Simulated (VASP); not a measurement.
Write the native input for VASP 6.6.1 that does the following.

```
Task                   : single point
Functional             : r2SCAN
Potentials or basis    : VASP PAW PBE potentials, release 64 (Si, Nb_sv)
Cutoff                 : 550 eV
k mesh                 : 12 × 12 × 12
Occupations            : fermi-dirac, width 0.1 eV
Spin                   : no spin polarisation
Dipole correction      : no
Further INCAR settings : ALGO = Normal; EDIFF = 1e-06; NBANDS = 16
```

The system is NbSi.

```
CELL_PARAMETERS angstrom
0.00000 2.36507 2.36507
2.36507 0.00000 2.36507
2.36507 2.36507 0.00000
ATOMIC_POSITIONS crystal
Si 0.00000 0.00000 0.00000
Nb 0.50000 0.50000 0.50000
```

These files were run (other wordings do the same):

POSCAR

```
NbSi
1.0
    0.0000000000      2.3650700300      2.3650700300
    2.3650700300      0.0000000000      2.3650700300
    2.3650700300      2.3650700300      0.0000000000
Si Nb
1 1
Direct
    0.0000000000      0.0000000000      0.0000000000
    0.5000000000      0.5000000000      0.5000000000
```

INCAR.step1

```
SYSTEM = NbSi
PREC = Accurate ; ENCUT = 550
ISMEAR = -1 ; SIGMA = 0.1
LREAL = .FALSE. ; LASPH = .TRUE.
NELM = 120 ; NBANDS = 16
GGA = PE ; ALGO = Normal
EDIFF = 1E-5 ; LWAVE = .TRUE.
LCHARG = .FALSE. ; GGA_COMPAT = .FALSE.
```

INCAR.step2

```
SYSTEM = NbSi
PREC = Accurate ; ENCUT = 550
EDIFF = 1E-6 ; ISMEAR = -1
SIGMA = 0.1 ; LREAL = .FALSE.
LASPH = .TRUE. ; NELM = 120
ALGO = Normal ; ISIF = 2
LWAVE = .FALSE. ; LCHARG = .FALSE.
METAGGA = R2SCAN ; LMIXTAU = .TRUE.
NBANDS = 16 ; ISTART = 1
GGA_COMPAT = .FALSE.
```

KPOINTS

```
Automatic mesh
0
G
  12 12 12
  0 0 0
```

Potentials or basis: VASP PAW PBE potentials, release 64 (Si, Nb_sv).

Launch:

```console
$ cat potpaw_PBE.64/Si/POTCAR potpaw_PBE.64/Nb_sv/POTCAR > POTCAR
$ cp INCAR.step1 INCAR
$ mpirun -np 1 vasp_std > vasp.out
$ cp INCAR.step2 INCAR
$ mpirun -np 1 vasp_std > vasp.out
```

Results of the run:

The pressure is 61.5 GPa and the band gap on the k mesh is zero (an odd number of electrons rules out a gap without spin polarisation).

Caveat: the cell stands under pressure; the PAW data sets were made with another functional, which shifts forces and pressure a little; an odd number of electrons without spin polarisation forces a metal; a magnetic or distorted state may lie lower.

It took 2.1 min on 1 thread of Intel Xeon 8481C (shared host), peak memory 0.19 GiB.
